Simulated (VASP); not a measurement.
Here is a VASP 6.6.1 calculation.

File INCAR:

```
SYSTEM = GaP
ALGO = Normal ; DIPOL = 0.5 0.5 0.500
EDIFF = 1E-6 ; ENCUT = 400
GGA_COMPAT = .False. ; IDIPOL = 3
ISIF = 2 ; ISMEAR = 0
LASPH = .True. ; LCHARG = .False.
LDIPOL = .True. ; LREAL = .False.
LWAVE = .False. ; NBANDS = 16
NELM = 120 ; NELMDL = -8
PREC = Accurate ; SIGMA = 0.02
```

KPOINTS

```
k-points
0
Gamma
  9 9 1
  0 0 0
```

POSCAR

```
GaP
1.0
    3.7830000000      0.0000000000      0.0000000000
   -1.8915000000      3.2761741025      0.0000000000
    0.0000000000      0.0000000000     28.0000000000
Ga P
1 1
Direct
    0.3333333333      0.6666666667      0.5000000000
    0.6666666667      0.3333333333      0.5000000000
```

Potentials or basis: VASP PAW LDA potentials, release 64 (Ga_d, P).

The run is started by

```bash
$ cat potpaw_LDA.64/Ga_d/POTCAR potpaw_LDA.64/P/POTCAR > POTCAR
$ mpirun -np 1 vasp_std > vasp.out
```

Problem. Predict the band gap on the k mesh.

Solution. 1.99 eV (least direct gap 2.27 eV).

Time and hardware: the LDA single point behind this (2 atoms in its input) took 87 s on one MPI rank of Intel Xeon (Emerald Rapids). The host was shared, so the time is rough.
